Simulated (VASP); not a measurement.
# Sn4S8F (a cell with a defect) in VASP: further runs

Runs on Sn4S8F (a cell with a defect). Level: PBE+D3(BJ). Tasks: single point.

Program: VASP 6.6.1. These are calculated values, not measurements. Logs are shortened: lines on timing, memory, paths and dates and some standing lists are left out, and cuts for length are marked.

## 1. The cell of the first run

The cell holds a defect, 13 atoms: a = 7.210 Å, b = 6.244 Å, c = 5.460 Å, α = 90.00°, β = 90.00°, γ = 90.00°.

## 2. Single point, PBE+D3(BJ), collinear spin, zero start

Input file INCAR:

```
ALGO = Normal
EDIFF = 1E-7
ENCUT = 520
GGA = PE
ISIF = 2
ISMEAR = 0
ISPIN = 2
IVDW = 12
LASPH = True
LCHARG = False
LORBIT = 11
LREAL = False
LWAVE = False
MAGMOM = 0 0 0 0 0 0 0 0 0 0 0 0 0
NBANDS = 72
NELM = 150
PREC = Accurate
SIGMA = 0.05
```

Input file KPOINTS:

```
k-points
0
Gamma
  2 2 3
```

Input file POSCAR:

```
Sn4S8F
1.0
   -3.6050000000     -6.2440430000      0.0000000000
    5.4075000000     -3.1220220000      0.0000000000
    0.0000000000      0.0000000000      5.4600000000
Sn S F
4 8 1
Direct
    0.7622776352      0.4995546694      0.0432553114
    0.5171246759     -0.0019041227     -0.0267694139
    0.2581914475      0.4916344278     -0.0380443223
   -0.0054623811     -0.0013788043     -0.0478472527
    0.5383672761      0.6493969543      0.7424532967
    0.4989021635      0.3154031067      0.2596173993
    0.2620082707      0.1540341777      0.6930721612
    0.2445230451      0.8437495289      0.2232734432
   -0.0141049437      0.6465171850      0.7240109890
    0.0231359061      0.3193745615      0.2573935897
    0.7548124895      0.1829296393      0.7114170330
    0.7582253186      0.8493154459      0.2717426740
    0.2859789308      0.6355881730      0.4571679487
```

Potentials or basis: VASP PAW PBE potentials, release 64 (Sn_d, S, F).

Launch:

```sh
> cat potpaw_PBE.64/Sn_d/POTCAR potpaw_PBE.64/S/POTCAR potpaw_PBE.64/F/POTCAR > POTCAR
> mpirun -np 1 vasp_std > vasp.out
```

OUTCAR:

```text
EDIFF = 1E-7
   ENCUT = 520
   GGA = PE
   ISIF = 2
   ISMEAR = 0
   ISPIN = 2
   IVDW = 12
   LASPH = True
   LORBIT = 11
   LREAL = False
   NELM = 150
   PREC = Accurate
 IVDW          = 12

 ion  position               nearest neighbor table
   1  0.762  0.500  0.043-  10 2.48   5 2.49   6 2.51  12 2.52   9 2.55  11 2.68   4 3.57   4 3.58
                             2 3.60   3 3.60   2 3.62   3 3.66
   2  0.517  0.998  0.973-  11 2.51   5 2.52   6 2.53  12 2.56   8 2.58   7 2.58   4 3.44   1 3.60
                             3 3.60   1 3.62   3 3.67
   3  0.258  0.492  0.962-   9 2.55   5 2.55   7 2.57  10 2.58   6 2.62   8 2.62   1 3.60   2 3.60
                             4 3.62   1 3.66   2 3.67   4 3.69
   4  0.995  0.999  0.952-  11 2.46   8 2.52   9 2.53   7 2.58  12 2.61  10 2.61   2 3.44   1 3.57
                             1 3.58   3 3.62   3 3.69
   5  0.538  0.649  0.742-   1 2.49   2 2.52   3 2.55
   6  0.499  0.315  0.260-   1 2.51   2 2.53   3 2.62
   7  0.262  0.154  0.693-   3 2.57   4 2.58   2 2.58
   8  0.245  0.844  0.223-  13 1.85   4 2.52   2 2.58   3 2.62
   9  0.986  0.647  0.724-   4 2.53   3 2.55   1 2.55
  10  0.023  0.319  0.257-   1 2.48   3 2.58   4 2.61
  11  0.755  0.183  0.711-   4 2.46   2 2.51   1 2.68
  12  0.758  0.849  0.272-   1 2.52   2 2.56   4 2.61
  13  0.286  0.636  0.457-   8 1.85

  LATTYP: Found a simple orthorhombic cell.
 ALAT       =     5.4600000000
 B/A-ratio  =     1.1435976870
 C/A-ratio  =     1.3205127949

  Lattice vectors:

 A1 = (   0.0000000000,   0.0000000000,  -5.4600000000)
 A2 = (   5.4075000000,  -3.1220220000,   0.0000000000)
 A3 = (  -3.6050000000,  -6.2440430000,   0.0000000000)

Analysis of symmetry for initial positions (statically):
=====================================================================
 Subroutine PRICEL returns:
 Original cell was already a primitive cell.

 Routine SETGRP: Setting up the symmetry group for a
 simple orthorhombic supercell.

 Subroutine GETGRP returns: Found  1 space group operations
 (whereof  1 operations were pure point group operations)
 out of a pool of  8 trial point group operations.

The static configuration has the point symmetry C_1 .

Analysis of symmetry for dynamics (positions and initial velocities):
=====================================================================
 Subroutine PRICEL returns:
 Original cell was already a primitive cell.

 Routine SETGRP: Setting up the symmetry group for a
 simple orthorhombic supercell.

[... 189 lines left out ...]
      5     -14.7732      1.00000
      6     -14.7726      1.00000
[... 549 lines left out ...]
     66      12.2147      0.00000
     67      12.4604      0.00000
 Fermi energy:         7.1326320481

 spin component 2

 k-point     1 :       0.0000    0.0000    0.0000
  band No.  band energies     occupation
      1     -16.7227      1.00000
      2     -14.8751      1.00000
      3     -14.8504      1.00000
      4     -14.7797      1.00000
      5     -14.7732      1.00000
      6     -14.7726      1.00000
[... 549 lines left out ...]
     66      12.2147      0.00000
     67      12.4604      0.00000
 [bands above 67 left out]

------------------------ aborting loop because EDIFF is reached ----------------------------------------

 Edisp (eV)   -4.55299

 E8    (eV) :    -1.8466

  FORCE on cell =-STRESS in cart. coord.  units (eV):
  Direction    XX          YY          ZZ          XY          YZ          ZX
  --------------------------------------------------------------------------------------
  -------------------------------------------------------------------------------------
  Total      11.67153    12.57645    11.97298     2.42240    -1.05707    -1.13739
  in kB      76.07544    81.97378    78.04030    15.78929    -6.89000    -7.41352
  external pressure =       78.70 kB  Pullay stress =        0.00 kB

 VOLUME and BASIS-vectors are now :
 -----------------------------------------------------------------------------
  energy-cutoff  :      520.00
  volume of cell :      245.81
      direct lattice vectors                 reciprocal lattice vectors
    -3.605000000 -6.244043000  0.000000000    -0.069348136 -0.120114479  0.000000000
     5.407500000 -3.122022000  0.000000000     0.138696250 -0.080076319  0.000000000
     0.000000000  0.000000000  5.460000000     0.000000000  0.000000000  0.183150183

 POSITION                                       TOTAL-FORCE (eV/Angst)
 -----------------------------------------------------------------------------------
     -0.04667     -6.31932      0.23617        -0.007513     -0.007219     -0.032581
      3.53297     -6.34503      5.31384        -0.011911     -0.000416      0.002433
      1.72773     -3.14705      5.25228        -0.005216      0.003428      0.016586
      1.81474     -9.32765      5.19875         0.024650      0.025366      0.002950
      1.57080     -5.38902      4.05379         0.022128      0.015241     -0.000107
     -0.09300     -4.09986      1.41751         0.000732     -0.015458     -0.001314
     -0.11160     -2.11689      3.78417        -0.002845     -0.008084      0.010195
      3.68107     -4.16102      1.21907         0.012915     -0.019808     -0.010685
     -0.05811     -8.17441      3.95310         0.003043     -0.000407      0.007956
      1.64361     -1.14156      1.40537         0.008662      0.001159     -0.008590
     -1.73191     -5.28419      3.88434        -0.017381     -0.005912      0.007192
      1.85927     -7.38597      1.48372         0.002960      0.006020     -0.007112
      2.40599     -3.76999      2.49614        -0.030224      0.006089      0.013077
 -----------------------------------------------------------------------------------
    total drift:                               -0.000245      0.000703     -0.001526

  FREE ENERGIE OF THE ION-ELECTRON SYSTEM (eV)
  ---------------------------------------------------
  free  energy   TOTEN  =       -57.5005003066 eV

  energy  without entropy=      -57.4907090586  energy(sigma->0) =      -57.49560468

 total charge

# of ion       s       p       d       tot
------------------------------------------
    1        1.037   1.111  10.168  12.316
    2        1.034   1.086  10.161  12.282
    3        1.058   1.028  10.137  12.223
    4        1.062   1.083  10.151  12.297
    5        1.378   2.345   0.000   3.723
    6        1.375   2.338   0.000   3.713
    7        1.376   2.315   0.000   3.692
    8        1.388   2.233   0.000   3.621
    9        1.372   2.348   0.000   3.721
   10        1.373   2.337   0.000   3.710
   11        1.371   2.351   0.000   3.723
   12        1.370   2.346   0.000   3.716
   13        1.766   4.280   0.000   6.046
--------------------------------------------------
tot         16.963  27.201  40.617  84.781

 magnetization (x)

# of ion       s       p       d       tot
------------------------------------------
    1       -0.000   0.000  -0.000  -0.000
    2       -0.000   0.000  -0.000  -0.000
    3       -0.000   0.000  -0.000  -0.000
    4       -0.000  -0.000  -0.000  -0.000
    5       -0.000  -0.000   0.000  -0.000
    6       -0.000  -0.000   0.000  -0.000
    7       -0.000  -0.000   0.000  -0.000
    8       -0.000  -0.000   0.000  -0.000
    9       -0.000  -0.000   0.000  -0.000
   10       -0.000  -0.000   0.000  -0.000
   11       -0.000  -0.000   0.000  -0.000
   12       -0.000  -0.000   0.000  -0.000
   13       -0.000  -0.000   0.000  -0.000
--------------------------------------------------
tot         -0.000  -0.000  -0.000  -0.000
```

Run time: 5.1 min. Hardware: 1 thread of Intel Xeon Platinum 8488C (Sapphire Rapids), shared host; peak memory 0.5 GiB.

What came out:

| Item | Value |
| --- | --- |
| Free energy | -57.5005 eV |
| Pressure | 7.9 GPa |
| Largest force | 0.035 eV/Å |
| Net moment | 0.00 μB per cell |
| Valence electrons inside the program's atomic spheres | Sn 12.32, 12.28, 12.22, 12.30; S 3.72, 3.71, 3.69, 3.62 (each value once); F 6.05 |
| Dispersion energy per atom | -0.350 eV |

Forces on the atoms (eV/Å):
```
Sn  -0.008 -0.007 -0.033
Sn  -0.012  0.000  0.002
Sn  -0.005  0.003  0.017
Sn   0.025  0.025  0.003
S    0.022  0.015  0.000
S    0.001 -0.015 -0.001
S   -0.003 -0.008  0.010
S    0.013 -0.020 -0.011
S    0.003  0.000  0.008
S    0.009  0.001 -0.009
S   -0.017 -0.006  0.007
S    0.003  0.006 -0.007
F   -0.030  0.006  0.013
```

Caveat: the k points lie up to 0.50 Å⁻¹ apart; no moment was typed at the start, so none could form.

(Part 1 of 2 ends here.)
